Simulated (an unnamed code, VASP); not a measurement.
**Ga2GeSe2: VASP beside the unnamed code**

```
Ga Ge Se
1.0
     3.70746    0.00000    0.00000
    -1.85373    3.21075    0.00000
     0.00000    0.00000    9.85499
Ga Ge Se
2 1 2
Cartesian
  0.0000 2.1405 1.9346
  1.8537 1.0703 7.9204
  0.0000 0.0000 0.0000
  0.0000 2.1405 6.6234
  1.8537 1.0703 3.2316
```

Change from the starting cell: species swapped into the EuAl2Ge2 type (P-3m1, No. 164).

Alike in both runs: functional PBE; k mesh 12 × 12 × 4; occupations gaussian, width 0.1 eV; no spin polarisation.

The unnamed code relaxed the structure, and its values are those at the end. VASP's run is a single point on that final structure, the one shown.

|  | VASP | unnamed code |
| --- | --- | --- |
| version | VASP 6.6.1 | unnamed code |
| potentials or method | VASP PAW PBE potentials, release 64 (Ga_d, Ge_d, Se) | scalar-relativistic, plane waves, PAW |
| plane-wave cutoff (eV) | 520 | 420 |
| valence electrons in the cell | 52 | 72 |

The unnamed code gave:

| Item | Value |
| --- | --- |
| gap on the k mesh at the Fermi level (eV) | none |
| pressure (GPa) | 0.0 |
| rms of the force components (eV/Å) | 0.001 |

**Question.** Which values does VASP return?

**Answer.** gap on the k mesh at the Fermi level (eV): none; pressure (GPa): 0.1; rms of the force components (eV/Å): 0.012.

A gap of «none» marks a metal or a gap that the smearing closes. The functional is the same, so the differences come from potentials, cutoffs and numerics. VASP's potentials hold 52 valence electrons a cell and the unnamed code's 72, so a difference there can come from the potentials and not from the codes.

How long it took:

|  | VASP | unnamed code |
| --- | --- | --- |
| wall time | not given | 262 s |
| run on | 1 core | 1 thread |
| processor | Intel Xeon 8259CL | Intel Xeon at 2.5 GHz (Skylake/Cascade Lake) |
| launch command | `mpirun -np 1 vasp_std > vasp.out` | `dft run input.yaml --threads 1 --pin off --max-ram 2560MiB --backend cpu --events-out ev --progress --plain --runs-dir out` |

Each run was timed once on a shared host, so it is rough. The unnamed code's time covers its whole relaxation, of 6 steps. The unnamed code was a development build.
